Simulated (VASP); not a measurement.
A run of VASP 6.6.1:

Contents of INCAR:

```
PREC     = Accurate       # precision mode
ENCUT    = 520            # plane-wave cutoff, eV
EDIFF    = 1E-7           # SCF threshold, eV
ISMEAR   = 0              # smearing method
SIGMA    = 0.05           # smearing width, eV
LREAL    = F              # projectors in reciprocal space
LASPH    = T              # aspherical terms in the spheres
NELM     = 80             # most SCF steps
ALGO     = Normal         # electronic algorithm
ISIF     = 2              # what is computed and relaxed
LWAVE    = F              # write WAVECAR
LCHARG   = F              # write CHGCAR
GGA      = PS             # functional
NBANDS   = 24             # bands
```

KPOINTS

```
regular mesh
0
Gamma
  9 9 2
```

Contents of POSCAR:

```
LiH
1.0
    1.9895719486     -1.9895719486      0.0000000000
    1.9895719486      0.0000000000     -1.9895719486
    8.3913004961      8.3913004961      8.3913004961
Li H
6 6
Direct
    1.0000000000      0.0000000000      0.3556490349
    0.3333333333      0.3333333333      0.1975827972
    0.6666666667      0.6666666667      0.5137152726
    1.0000000000      1.0000000000      0.8298477481
    0.3333333333      0.3333333333      0.6717815103
    0.6666666667      0.6666666667      0.0395165594
    0.6666666667      0.6666666667      0.2766159160
    0.0000000000      0.0000000000      0.1185496783
    0.3333333333      0.3333333333      0.4346821537
    0.6666666667      0.6666666667      0.7508146292
    1.0000000000      1.0000000000      0.5927483915
    0.3333333333      0.3333333333      0.9088808669
```

Potentials or basis: VASP PAW PBE potentials, release 64 (Li_sv, H).

Run with:

```console
$ cat potpaw_PBE.64/Li_sv/POTCAR potpaw_PBE.64/H/POTCAR > POTCAR
$ mpirun -np 1 vasp_std > vasp.out
```

Hardware: 1 thread of Oxide Virtual Turin-like Processor, with other jobs on the host.

Q: How long does it take, and how much memory?

A: Run time: 93 s on 1 thread of Oxide Virtual Turin-like Processor, on a shared host, peak memory 0.2 GiB. Counts: scf iterations 15, k points 24.
